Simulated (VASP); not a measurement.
Runs of VASP 6.6.1 on SnO. The structure is that of space group P4/nmm (No. 129), or close to it. The cells are those of the table. 

```tsv
cell	gap on the mesh (eV)	pressure (GPa)	largest force (eV/Å)
a = 3.712, b = 3.712, c = 5.072 Å, 4 atoms	0.11	(a)	1.11
a = 3.790, b = 3.790, c = 5.072 Å, 4 atoms	(c)	4.3	0.56
a = 4.022, b = 4.022, c = 5.072 Å, 4 atoms	0.84	-5.6	0.66
a = 3.945, b = 3.945, c = 5.072 Å, 4 atoms	(b)	-3.0	0.32
```

Alike in all rows: task single point; level PBE; potentials or basis VASP PAW PBE potentials, release 64 (Sn_d, O); no spin polarisation; k mesh 10 × 10 × 8; cutoff (eV) 520; smearing gaussian 0.05 eV.

Question: Estimate the missing entries.

Answer: (a) 9.2; (b) 0.69; (c) 0.31.

Caveats: spin-orbit coupling is left out, which moves the levels of the heavy elements; semilocal functionals underestimate gaps, and a narrow one can read as zero (at least some runs); the cell stands under pressure (at least some runs); forces of over 1 eV/Å act on the atoms, so gaps and moduli don't describe the material at rest (at least some runs); the cell stands under tension (at least some runs).

A k mesh can miss the band edges, and the runs leave out spin-orbit coupling on Sn.

Time and hardware: 4 timed runs behind this (PBE single point; inputs of 4 atoms) took 2.6 to 4.5 min of wall time each, on one MPI rank of virtual AMD Turin. Launch command: `mpirun -np 1 vasp_std > vasp.out`. The hosts were shared with other jobs, which can slow a run.
